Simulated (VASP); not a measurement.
# Te (P6/mmm) in VASP: relaxation of cell and atoms with PBE

Aim: the relaxation of cell and atoms of Te with PBE.

All numbers are computed with VASP 6.6.1; they aren't measurements. Logs are shortened: lines on timing, memory, paths and dates and some standing lists are left out, and cuts for length are marked.

## (1) The cell of the first run

Symmetry: P6/mmm, No. 191, hexagonal system. The conventional cell has a = 8.573 Å, b = 8.573 Å, c = 3.299 Å, α = 90.00°, β = 90.00°, γ = 120.00°. Te (site symmetry mm2) has 6 Te at 3.09 to 3.30 Å within 4.1 Å.

The cell was generated, and may not be a known phase.

## (2) Relaxation of cell and atoms, PBE

Contents of INCAR:

```
PREC = Accurate
ENCUT = 600
EDIFF = 1E-6
ISMEAR = 0
SIGMA = 0.1
LREAL = F
LASPH = T
NELM = 60
ALGO = Normal
ISIF = 3
LWAVE = F
LCHARG = F
GGA = PE
IBRION = 2
NSW = 100
EDIFFG = -0.01
```

Contents of KPOINTS:

```
Automatic mesh
0
Gamma
  6 6 12
```

Contents of POSCAR:

```
Te
1.0
    8.5726322633      0.0000000000      0.0000000000
   -4.2863161316      7.4241173173      0.0000000000
    0.0000000000      0.0000000000      3.2989795570
Te
6
Direct
    0.2082561227      0.4165122454      0.0000000000
    0.5834877546      0.7917438773      0.0000000000
    0.2082561227      0.7917438773      0.0000000000
    0.7917438773      0.5834877546      0.0000000000
    0.4165122454      0.2082561227      0.0000000000
    0.7917438773      0.2082561227      0.0000000000
```

Potentials or basis: VASP PAW PBE potentials, release 64 (Te).

Started as:

```
$ cat potpaw_PBE.64/Te/POTCAR > POTCAR
$ mpirun -np 1 vasp_std > vasp.out
```

OUTCAR:

```text
PREC = Accurate
   ENCUT = 600
   EDIFF = 1E-6
   ISMEAR = 0
   LREAL = F
   LASPH = T
   NELM = 60
   ISIF = 3
   GGA = PE
   IBRION = 2
   NSW = 100
   EDIFFG = -0.01

 ion  position               nearest neighbor table
   1  0.208  0.417  0.000-   5 3.09   6 3.09   3 3.22   2 3.22
   2  0.583  0.792  0.000-   4 3.09   6 3.09   3 3.22   1 3.22
   3  0.208  0.792  0.000-   5 3.09   4 3.09   1 3.22   2 3.22
   4  0.792  0.583  0.000-   2 3.09   3 3.09   6 3.22   5 3.22
   5  0.417  0.208  0.000-   1 3.09   3 3.09   6 3.22   4 3.22
   6  0.792  0.208  0.000-   2 3.09   1 3.09   4 3.22   5 3.22

  LATTYP: Found a hexagonal cell.
 ALAT       =     8.5726322633
 C/A-ratio  =     0.3848269068

  Lattice vectors:

 A1 = (   8.5726322633,   0.0000000000,   0.0000000000)
 A2 = (  -4.2863161316,   7.4241173173,   0.0000000000)
 A3 = (   0.0000000000,   0.0000000000,   3.2989795570)

Analysis of symmetry for initial positions (statically):
=====================================================================
 Subroutine PRICEL returns:
 Original cell was already a primitive cell.

 Routine SETGRP: Setting up the symmetry group for a
 hexagonal supercell.

 Subroutine GETGRP returns: Found 24 space group operations
 (whereof 24 operations were pure point group operations)
 out of a pool of 24 trial point group operations.

The static configuration has the point symmetry D_6h.

Analysis of symmetry for dynamics (positions and initial velocities):
=====================================================================
 Subroutine PRICEL returns:
 Original cell was already a primitive cell.

 Routine SETGRP: Setting up the symmetry group for a
 hexagonal supercell.

 Subroutine GETGRP returns: Found 24 space group operations
 (whereof 24 operations were pure point group operations)
 out of a pool of 24 trial point group operations.

The dynamic configuration has the point symmetry D_6h.

 Subroutine INISYM returns: Found 24 space group operations
 (whereof 24 operations are pure point group operations),
 and found     1 'primitive' translations

----------------------------------------------------------------------------------------

                                     Primitive cell
[... 117 lines left out ...]
   IMIX   =      4    mixing-type and parameters
     AMIX     =   0.40;   BMIX     =  1.00
     AMIX_MAG =   1.60;   BMIX_MAG =  1.00
  volume/ion in A,a.u.               =      34.99       236.15
  Fermi-wavevector in a.u.,A,eV,Ry     =   0.909486  1.718680 11.254265  0.827165
  Thomas-Fermi vector in A             =   2.033536
   LORBIT       =      0    0 simple, 1 ext, 2 COOP (PROOUT), +10 PAW based schemes
   GGA     = PE    functional components
   LHFCALC =     F    Hartree Fock is set to
   AEXX    =    0.0000 exact exchange contribution
   IVDW    =     0    specifies the selected vdW correction
   LEPSILON=     F    determine dielectric tensor
   LRPA    =     F    only Hartree local field effects (RPA)
 conjugate gradient relaxation of ions
 non-spin polarized calculation
 Gauss-broadening in eV      SIGMA  =   0.10
  energy-cutoff  :      600.00
  volume of cell :      209.96
 maximum number of plane-waves:      7057
 NGX is ok and might be reduce to    70

--------------------------------------- Ionic step        1  -------------------------------------------

 number of electron      35.9999997 magnetization

 Free energy of the ion-electron system (eV)
  ---------------------------------------------------
  ext. energy  EPLUGINS =         0.00000000
  ---------------------------------------------------
  free energy    TOTEN  =       -17.97407062 eV

  energy without entropy =      -17.95052452  energy(sigma->0) =      -17.96229757

------------------------ aborting loop because EDIFF is reached ----------------------------------------

  FORCE on cell =-STRESS in cart. coord.  units (eV):
  Direction    XX          YY          ZZ          XY          YZ          ZX
  --------------------------------------------------------------------------------------
  -------------------------------------------------------------------------------------
  Total        2.0776762      2.0776762     -3.5764048      0.0000000      0.0000000      0.0000000
  in kB       15.8543999     15.8543999    -27.2909469      0.0000000      0.0000000      0.0000000
  external PRESSURE =       1.4726177 kB  Pullay stress =       0.0000000 kB
[... 101 lines left out ...]
  FREE ENERGIE OF THE ION-ELECTRON SYSTEM (eV)
  ---------------------------------------------------
  free  energy   TOTEN  =       -18.1380868196 eV

  energy  without entropy=      -18.1244580905  energy(sigma->0) =      -18.13127246

[... ionic steps 4 to 9 ...]

--------------------------------------- Ionic step       10  -------------------------------------------

 number of electron      35.9999998 magnetization

------------------------ aborting loop because EDIFF is reached ----------------------------------------
[... 75 lines left out ...]
--------------------------------------- Ionic step       12  -------------------------------------------

 number of electron      35.9999998 magnetization

 Free energy of the ion-electron system (eV)
  ---------------------------------------------------
  ext. energy  EPLUGINS =         0.00000000
  ---------------------------------------------------
  free energy    TOTEN  =       -18.15000704 eV

  energy without entropy =      -18.13723659  energy(sigma->0) =      -18.14362181

 E-fermi :   5.6327     XC(G=0):  -8.8210

 val. band max:        5.6253268994   @ k =   0.1667   0.1667   0.2500
 cond. band min:       5.6432960500   @ k =   0.1667   0.1667   0.1667
 fundamental gap:      0.0179691506
 Fermi energy:         5.6327297452

 k-point     1 :       0.0000    0.0000    0.0000
  band No.  band energies     occupation
      1      -7.9280      2.00000
      2      -6.5875      2.00000
      3      -6.4100      2.00000
      4      -6.4100      2.00000
      5      -5.8064      2.00000
      6      -5.8064      2.00000
[... 589 lines left out ...]
     21       5.3455      1.99995
     22       6.9747      0.00000

 [... further k-points ...]

------------------------ aborting loop because EDIFF is reached ----------------------------------------

  FORCE on cell =-STRESS in cart. coord.  units (eV):
  Direction    XX          YY          ZZ          XY          YZ          ZX
  --------------------------------------------------------------------------------------
  -------------------------------------------------------------------------------------
  Total        0.0323562      0.0323562      0.0173317      0.0000000     -0.0000000      0.0000000
  in kB        0.2455522      0.2455522      0.1315305      0.0000000     -0.0000000      0.0000000
  external PRESSURE =       0.2075449 kB  Pullay stress =       0.0000000 kB
[... 21 lines left out ...]
  FREE ENERGIE OF THE ION-ELECTRON SYSTEM (eV)
  ---------------------------------------------------
  free  energy   TOTEN  =       -18.1500070381 eV

  energy  without entropy=      -18.1372365852  energy(sigma->0) =      -18.14362181

 reached required accuracy - stopping structural energy minimisation
```

OSZICAR:

```text
N       E                     dE             d eps       ncg     rms          rms(c)
DAV:   1     0.205728259922E+03    0.20573E+03   -0.14476E+04  2156   0.148E+03
DAV:   2     0.722282682727E+00   -0.20501E+03   -0.20056E+03  2976   0.198E+02
DAV:   3    -0.173130934382E+02   -0.18035E+02   -0.17546E+02  2616   0.625E+01
[... 97 lines left out ...]
DAV:   1    -0.181501368042E+02   -0.19553E-03   -0.69580E-03  2156   0.370E-01    0.105E-01
DAV:   2    -0.181500574045E+02    0.79400E-04   -0.31258E-04  2288   0.864E-02    0.486E-02
DAV:   3    -0.181500255561E+02    0.31848E-04   -0.24197E-05  2492   0.239E-02    0.248E-02
DAV:   4    -0.181500070550E+02    0.18501E-04   -0.41764E-05  2180   0.267E-02    0.173E-02
DAV:   5    -0.181500070381E+02    0.16900E-07   -0.19529E-06  1304   0.725E-03
  12 F= -.18150007E+02 E0= -.18143622E+02  d E =-.657117E-04
```

CONTCAR:

```text
Te
   1.00000000000000
     8.7964729944838584    0.0000000000015068   -0.0000000000000000
    -4.3982364971893189    7.6179690769045951    0.0000000000000000
    -0.0000000000000000    0.0000000000000000    3.1504789593610543
  Te
     6
Direct
     0.2112593285163758    0.4225186570327517    0.0000000000000000
     0.5774813429672484    0.7887406714836241    0.0000000000000000
     0.2112593285163758    0.7887406714836240    0.0000000000000000
     0.7887406714836241    0.5774813429672485    0.0000000000000000
     0.4225186570327517    0.2112593285163758    0.0000000000000000
     0.7887406714836241    0.2112593285163758    0.0000000000000000

  0.00000000E+00  0.00000000E+00  0.00000000E+00
  0.00000000E+00  0.00000000E+00  0.00000000E+00
  0.00000000E+00  0.00000000E+00  0.00000000E+00
  0.00000000E+00  0.00000000E+00  0.00000000E+00
  0.00000000E+00  0.00000000E+00  0.00000000E+00
  0.00000000E+00  0.00000000E+00  0.00000000E+00
```

Run time: 48 min. Hardware: 1 thread of Intel Xeon 8259CL, shared host; peak memory 0.53 GiB.

What came out:

```yaml
Free_energy: -18.1500 eV
Relaxed_volume: 35.19 Å³/atom
Relaxed_cell: a = 8.796 Å, b = 8.796 Å, c = 3.150 Å, α = 90.00°, β = 90.00°, γ = 120.00°
Space_group_after_relaxing_to_0.1_Å: P6/mmm (No. 191)
Energy_gained_by_relaxing: 29.3 meV/atom
Ionic_steps: 12
Pressure_after_relaxing: 0.0 GPa
Largest_force_after_relaxing: 0.005 eV/Å
Band_gap_on_the_k_mesh: zero (bands 18 and 19 overlap by 3.65 eV)
```

Forces on the atoms (eV/Å):
```
Te   0.000 -0.005  0.000
Te   0.004  0.003  0.000
Te  -0.004  0.003  0.000
Te   0.000  0.005  0.000
Te  -0.004 -0.003  0.000
Te   0.004 -0.003  0.000
```

The path:
```tsv
step	energy change (eV)	largest force (eV/Å)	pressure (GPa)	volume (Å³)
1	0.0000	0.0543	0.15	209.96
2	-0.1450	0.0504	-0.20	210.79
3	-0.1640	0.0767	-0.22	211.03
4	-0.1648	0.0826	-0.21	211.07
5	-0.1672	0.0704	0.14	209.54
6	-0.1672	0.0692	0.17	209.39
7	-0.1696	0.0577	0.15	209.58
8	-0.1740	0.0190	0.11	210.17
9	-0.1743	0.0012	0.10	210.41
10	-0.1759	0.0057	-0.02	211.30
11	-0.1759	0.0063	-0.03	211.39
12	-0.1759	0.0050	0.02	211.12
```

Final structure:
```yaml
crystal:
  lattice:
    - [8.79647, 0.00000, 0.00000]
    - [-4.39824, 7.61797, 0.00000]
    - [0.00000, 0.00000, 3.15048]
  atoms:
    - { symbol: Te, position: [0.21126, 0.42252, 0.00000] }
    - { symbol: Te, position: [0.57748, 0.78874, 0.00000] }
    - { symbol: Te, position: [0.21126, 0.78874, 0.00000] }
    - { symbol: Te, position: [0.78874, 0.57748, 0.00000] }
    - { symbol: Te, position: [0.42252, 0.21126, 0.00000] }
    - { symbol: Te, position: [0.78874, 0.21126, 0.00000] }
```

Caveat: spin-orbit coupling is left out, which moves the levels of the heavy elements.
